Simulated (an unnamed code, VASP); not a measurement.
**Two plane-wave programs on NaH**

The input INCAR:

```
SYSTEM = NaH
PREC = Accurate ; ENCUT = 520
EDIFF = 1E-6 ; ISMEAR = -1
SIGMA = 0.02 ; LREAL = .False.
LASPH = .True. ; NELM = 100
ALGO = Normal ; ISIF = 2
LWAVE = .False. ; LCHARG = .False.
GGA = PE ; NBANDS = 11
```

KPOINTS

```
Automatic mesh
0
Gamma
  10 10 10
  0 0 0
```

POSCAR

```
NaH
1.0
    0.0479502457      2.3975122828      2.3975122828
    2.3975122828      0.0479502457      2.3975122828
    2.4454625284      2.4454625284     -0.0000000001
Na H
1 1
Direct
    0.0000000000      0.0000000000      0.0000000000
    0.5000000000      0.5000000000      0.5000000000
```

Input for the unnamed code:

```yaml
crystal:
  lattice:
    - [0.0479502457, 2.3975122828, 2.3975122828]
    - [2.3975122828, 0.0479502457, 2.3975122828]
    - [2.4454625284, 2.4454625284, -1.0e-10]
  atoms:
    - { symbol: Na, position: [0.0, 0.0, 0.0] }
    - { symbol: H, position: [0.5, 0.5, 0.5] }
kpoints:
  mp_grid: { grid: [10, 10, 10] }
  band_path:
    path:
      - [0.0, 0.0, 0.0]
      - [0.5, 0.0, 0.5]
      - [0.625, 0.25, 0.625]
      - [0.375, 0.375, 0.75]
      - [0.5, 0.5, 0.5]
      - [0.5, 0.25, 0.75]
    npoints: 1
hamiltonian:
  xc: pbe
scf:
  occupations: { method: fermi_dirac, width: 0.02 }
  n_extra_bands: 4
output:
  forces: true
  stress: true
  eigenvalues: true
```

Change from the starting cell: shear_xy strain +4.0%.

Alike in both runs: task single point; functional PBE; k mesh 10 × 10 × 10; occupations fermi-dirac, width 0.02 eV; no spin polarisation.

|  | VASP | unnamed code |
| --- | --- | --- |
| version | VASP 6.6.1 | unnamed code |
| potentials or method | VASP PAW PBE potentials, release 64 (Na_pv, H) | plane waves, PAW |
| plane-wave cutoff (eV) | 520 | 420 |
| valence electrons in the cell | 8 | 10 |

The unnamed code gave:

| Item | Value |
| --- | --- |
| gap on the k mesh at the Fermi level (eV) | 3.69 |
| pressure (GPa) | 0.6 |
| traceless stress, the component that is largest in VASP (GPa) | -0.92 |

Task: Estimate VASP's values.

Result: gap on the k mesh at the Fermi level (eV): 3.69; pressure (GPa): 0.5; traceless stress, the component that is largest in VASP (GPa): -0.92.

VASP's potentials hold 8 valence electrons a cell and the unnamed code's 10, so a difference there can come from the potentials and not from the codes.
